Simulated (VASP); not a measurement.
# AlCo (P4/mmm) in VASP: a series of runs

AlCo is run at these levels: PBE; tasks: single point.

All numbers are computed with VASP 6.6.1; they aren't measurements. Logs are shortened: lines on timing, memory, paths and dates and some standing lists are left out, and cuts for length are marked.

**1. The cell of the first run**

Symmetry: P4/mmm, No. 123, tetragonal system. The conventional cell has a = 3.201 Å, b = 3.201 Å, c = 2.263 Å, α = 90.00°, β = 90.00°, γ = 90.00°. Al (site symmetry 4/mmm) has 2 Al at 2.26 Å and 8 Co at 2.53 Å within 3.0 Å. Within 3.0 Å of Co (site symmetry 4/mmm) lie 2 Co at 2.26 Å and 8 Al at 2.53 Å.

**2. Single point, PBE**

INCAR reads:

```
PREC = Accurate
ENCUT = 520
EDIFF = 1E-7
ISMEAR = 0
SIGMA = 0.15
LREAL = False
LASPH = True
NELM = 80
ALGO = Fast
ISIF = 2
LWAVE = False
LCHARG = True
GGA = PE
LELF = True
LVHAR = True
NBANDS = 13
```

KPOINTS reads:

```
Automatic mesh
0
Gamma
  24 24 24
```

POSCAR reads:

```
AlCo
1.0
    3.2013133731      0.0000000000      0.0000000000
    0.0000000000      3.2013133731      0.0000000000
    0.0000000000      0.0000000000      2.2633285548
Al Co
1 1
Direct
    0.0000000000      0.0000000000      0.0000000000
    0.5000000000      0.5000000000      0.5000000000
```

Potentials or basis: VASP PAW PBE potentials, release 64 (Al, Co).

The run is started by

```sh
> cat potpaw_PBE.64/Al/POTCAR potpaw_PBE.64/Co/POTCAR > POTCAR
> mpirun -np 1 vasp_std > vasp.out
```

OUTCAR:

```text
PREC = Accurate
   ENCUT = 520
   EDIFF = 1E-7
   ISMEAR = 0
   LREAL = False
   LASPH = True
   NELM = 80
   ISIF = 2
   GGA = PE

 ion  position               nearest neighbor table
   1  0.000  0.000  0.000-   2 2.53   2 2.53   2 2.53   2 2.53   2 2.53   2 2.53   2 2.53   2 2.53

   2  0.500  0.500  0.500-   1 2.53   1 2.53   1 2.53   1 2.53   1 2.53   1 2.53   1 2.53   1 2.53

  LATTYP: Found a simple tetragonal cell.
 ALAT       =     3.2013133731
 C/A-ratio  =     0.7070000000

  Lattice vectors:

 A1 = (   3.2013133731,   0.0000000000,   0.0000000000)
 A2 = (   0.0000000000,   3.2013133731,   0.0000000000)
 A3 = (   0.0000000000,   0.0000000000,   2.2633285548)

Analysis of symmetry for initial positions (statically):
=====================================================================
 Subroutine PRICEL returns:
 Original cell was already a primitive cell.

 Routine SETGRP: Setting up the symmetry group for a
 simple tetragonal supercell.

 Subroutine GETGRP returns: Found 16 space group operations
 (whereof 16 operations were pure point group operations)
 out of a pool of 16 trial point group operations.

The static configuration has the point symmetry D_4h.

Analysis of symmetry for dynamics (positions and initial velocities):
=====================================================================
 Subroutine PRICEL returns:
 Original cell was already a primitive cell.

 Routine SETGRP: Setting up the symmetry group for a
 simple tetragonal supercell.

 Subroutine GETGRP returns: Found 16 space group operations
 (whereof 16 operations were pure point group operations)
 out of a pool of 16 trial point group operations.

The dynamic configuration has the point symmetry D_4h.

 Subroutine INISYM returns: Found 16 space group operations
 (whereof 16 operations are pure point group operations),
 and found     1 'primitive' translations

----------------------------------------------------------------------------------------

                                     Primitive cell

  volume of cell :      23.1955

  direct lattice vectors                    reciprocal lattice vectors
     3.201313373  0.000000000  0.000000000     0.312371794  0.000000000  0.000000000
     0.000000000  3.201313373  0.000000000     0.000000000  0.312371794  0.000000000
     0.000000000  0.000000000  2.263328555     0.000000000  0.000000000  0.441827148

  length of vectors
     3.201313373  3.201313373  2.263328555     0.312371794  0.312371794  0.441827148

  position of ions in fractional coordinates (direct lattice)
     0.000000000  0.000000000  0.000000000
     0.500000000  0.500000000  0.500000000

  ion indices of the primitive-cell ions
   primitive index   ion index
                 1           1
                 2           2

----------------------------------------------------------------------------------------

 KPOINTS: Automatic mesh

Automatic generation of k-mesh.
 Grid dimensions read from file:
 generate k-points for:   24   24   24

 Generating k-lattice:

  Cartesian coordinates                     Fractional coordinates (reciprocal lattice)
     0.013015491  0.000000000  0.000000000     0.041666667  0.000000000  0.000000000
     0.000000000  0.013015491  0.000000000     0.000000000  0.041666667  0.000000000
     0.000000000  0.000000000  0.018409464     0.000000000  0.000000000  0.041666667

  Length of vectors
     0.013015491  0.013015491  0.018409464

  Shift w.r.t. Gamma in fractional coordinates (k-lattice)
     0.000000000  0.000000000  0.000000000

 Subroutine IBZKPT returns following result:
 ===========================================

 Found   1183 irreducible k-points:

 Following reciprocal coordinates:
            Coordinates               Weight
  0.000000  0.000000  0.000000      1.000000
  0.041667  0.000000  0.000000      4.000000
  0.083333  0.000000  0.000000      4.000000
  0.125000  0.000000  0.000000      4.000000
  0.166667  0.000000  0.000000      4.000000
  0.208333  0.000000  0.000000      4.000000
[... 16 lines left out ...]
  0.416667  0.041667  0.000000      8.000000
  0.458333  0.041667  0.000000      8.000000
 [... further k-points ...]
   k-points           NKPTS =   1183   k-points in BZ     NKDIM =   1183   number of bands    NBANDS=     13
   number of dos      NEDOS =    301   number of ions     NIONS =      2
   total plane-waves  NPLWV =  10368
   dimension x,y,z NGX =    24 NGY =   24 NGZ =   18
   dimension x,y,z NGXF=    48 NGYF=   48 NGZF=   36
   ions per type =               1   1
   NGX,Y,Z   is equivalent  to a cutoff of  12.46, 12.46, 13.22 a.u.
   NGXF,Y,Z  is equivalent  to a cutoff of  24.93, 24.93, 26.44 a.u.
 SYSTEM =  unknown system
   PREC   = accura    normal or accurate (medium, high low for compatibility)
   ISTART =      0    job   : 0-new  1-cont  2-samecut
   ICHARG =      2    charge: 1-file 2-atom 10-const
   ISPIN  =      1    spin polarized calculation?
   LNONCOLLINEAR =      F non collinear calculations
   LSORBIT =      F    spin-orbit coupling
   LASPH  =      T    aspherical Exc in radial PAW
   ENCUT  =  520.0 eV  38.22 Ry    6.18 a.u.   5.95  5.95  4.21*2*pi/ulx,y,z
   NELM   =     80;   NELMIN=  2; NELMDL= -5     # of ELM steps
   EDIFF  = 0.1E-06   stopping-criterion for ELM
   LREAL  =      F    real-space projection
   EDIFFG = 0.1E-05   stopping-criterion for IOM
   NSW    =      0    number of steps for IOM
   IBRION =     -1    ionic relax: 0-MD 1-quasi-New 2-CG
   NFREE  =      0    steps in history (QN), initial steepest desc. (CG)
   ISIF   =      2    stress and relaxation
   ISYM   =      2    0-nonsym 1-usesym 2-fastsym
   POTIM  = 0.5000    time-step for ionic-motion
   TEBEG  =    0.0;   TEEND  =   0.0 temperature during run
   PSTRESS=    0.0 pullay stress
   NELECT =      12.0000    total number of electrons
   NUPDOWN=      -1.0000    fix difference up-down
   EMIN   =  10.00;   EMAX   =-10.00  energy-range for DOS
   EFERMI =   0.00;   METHOD = LEGACY
   ISMEAR =     0;   SIGMA  =   0.15  broadening in eV -4-tet -1-fermi 0-gaus
   EFERMI_NEDOS =   21; number of points for ismear=-14 and -15
   IALGO  =     68    algorithm
   IMIX   =      4    mixing-type and parameters
     AMIX     =   0.40;   BMIX     =  1.00
     AMIX_MAG =   1.60;   BMIX_MAG =  1.00
  volume/ion in A,a.u.               =      11.60        78.27
  Fermi-wavevector in a.u.,A,eV,Ry     =   1.314218  2.483511 23.499543  1.727168
  Thomas-Fermi vector in A             =   2.444486
   LORBIT       =      0    0 simple, 1 ext, 2 COOP (PROOUT), +10 PAW based schemes
   GGA     = PE    functional components
   LHFCALC =     F    Hartree Fock is set to
   AEXX    =    0.0000 exact exchange contribution
   IVDW    =     0    specifies the selected vdW correction
   LEPSILON=     F    determine dielectric tensor
   LRPA    =     F    only Hartree local field effects (RPA)
 non-spin polarized calculation
 RMM-DIIS sequential band-by-band and
 Gauss-broadening in eV      SIGMA  =   0.15
  energy-cutoff  :      520.00
  volume of cell :       23.20
 maximum number of plane-waves:       640
 NGX is ok and might be reduce to    24
   NGX = 11   NGY = 11   NGZ =  9

 number of electron      11.9999988 magnetization

 Free energy of the ion-electron system (eV)
  ---------------------------------------------------
  ext. energy  EPLUGINS =         0.00000000
  ---------------------------------------------------
  free energy    TOTEN  =       -10.57571808 eV

  energy without entropy =      -10.53866519  energy(sigma->0) =      -10.55719163

 E-fermi :  10.4432     XC(G=0): -12.2317

 val. band max:       10.4428972843   @ k =   0.5000   0.2917   0.3333
 cond. band min:      10.4433944297   @ k =   0.3333   0.2500   0.0000
 fundamental gap:      0.0004971454
 Fermi energy:        10.4432482293

 k-point     1 :       0.0000    0.0000    0.0000
  band No.  band energies     occupation
      1      -0.5966      2.00000
      2       7.1837      2.00000
      3       7.4445      2.00000
      4       9.0577      2.00000
      5      10.5418      0.35295
      6      10.5418      0.35295
      7      12.6668      0.00000
      8      12.6668      0.00000
      9      16.8463      0.00000
     10      17.7795      0.00000
     11      27.1491      0.00000
     12      27.2681      0.00000
     13      28.0692      0.00000

 k-point     2 :       0.0417    0.0000    0.0000
  band No.  band energies     occupation
      1      -0.5709      2.00000
      2       7.1809      2.00000
      3       7.4344      2.00000
      4       9.0322      2.00000
      5      10.5393      0.36523
      6      10.5422      0.35109
      7      12.4911      0.00000
      8      12.7187      0.00000
      9      16.9651      0.00000
     10      17.8848      0.00000
     11      26.4873      0.00000
     12      27.2933      0.00000
     13      27.7313      0.00000

 k-point     3 :       0.0833    0.0000    0.0000
  band No.  band energies     occupation
      1      -0.4936      2.00000
      2       7.1654      2.00000
      3       7.4067      2.00000
      4       8.9605      2.00000
      5      10.5320      0.40274
      6      10.5433      0.34568
      7      12.0570      0.00000
      8      12.8694      0.00000
      9      17.1381      0.00000
     10      18.2946      0.00000
     11      25.5466      0.00000
     12      27.1316      0.00000
     13      27.3701      0.00000
[... 305 lines left out ...]
 k-point    23 :       0.4167    0.0417    0.0000
  band No.  band energies     occupation
      1       1.8428      2.00000
      2       4.2667      2.00000
      3       7.4605      2.00000
      4       8.0805      2.00000
      5       9.9028      2.00000
      6      10.4082      1.25912
      7      10.5601      0.27071
      8      15.7566      0.00000
      9      17.0564      0.00000
     10      19.0170      0.00000
     11      23.6538      0.00000
     12      25.8550      0.00000
     13      29.6879      0.00000

 k-point    24 :       0.4583    0.0417    0.0000
  band No.  band energies     occupation
      1       2.2450      2.00000
      2       3.7845      2.00000
      3       7.4696      2.00000
      4       8.0449      2.00000
      5       9.8984      2.00000
      6      10.4011      1.30863
      7      10.5612      0.26616
      8      16.1435      0.00000
      9      16.9817      0.00000
     10      18.5880      0.00000
     11      23.5242      0.00000
     12      26.3742      0.00000
     13      30.1509      0.00000

 [... further k-points ...]
[... 5 lines left out ...]
  --------------------------------------------------------------------------------------
  -------------------------------------------------------------------------------------
  Total       -1.5172561     -1.5172561     11.6603299      0.0000000      0.0000000      0.0000000
  in kB     -104.8010138   -104.8010138    805.4107839      0.0000000      0.0000000      0.0000000
  external PRESSURE =     198.6029188 kB  Pullay stress =       0.0000000 kB

 VOLUME and BASIS-vectors are now :
 -----------------------------------------------------------------------------
  energy-cutoff  :      520.00
  volume of cell :       23.20
      direct lattice vectors                 reciprocal lattice vectors
     3.201313373  0.000000000  0.000000000     0.312371794  0.000000000  0.000000000
     0.000000000  3.201313373  0.000000000     0.000000000  0.312371794  0.000000000
     0.000000000  0.000000000  2.263328555     0.000000000  0.000000000  0.441827148

 POSITION                                       TOTAL-FORCE (eV/Angst)
 -----------------------------------------------------------------------------------
      0.00000      0.00000      0.00000         0.000000      0.000000      0.000000
      1.60066      1.60066      1.13166         0.000000      0.000000      0.000000
 -----------------------------------------------------------------------------------
    total drift:                                0.000000     -0.000000     -0.000000

  FREE ENERGIE OF THE ION-ELECTRON SYSTEM (eV)
  ---------------------------------------------------
  free  energy   TOTEN  =       -10.5757180764 eV

  energy  without entropy=      -10.5386651932  energy(sigma->0) =      -10.55719163
```

It took 2.9 min on 1 thread of Intel Xeon Platinum 8559C (Emerald Rapids), shared host; peak memory 0.47 GiB.

Results:

- Free energy: -10.5757 eV
- Pressure: 19.9 GPa
- Band gap on the k mesh: zero (bands 6 and 7 overlap by 3.31 eV)

Caveat: the stress differs along the axes, from -10 to 81 GPa; the run has no spin polarisation.

(Part 1 of 2 ends here.)
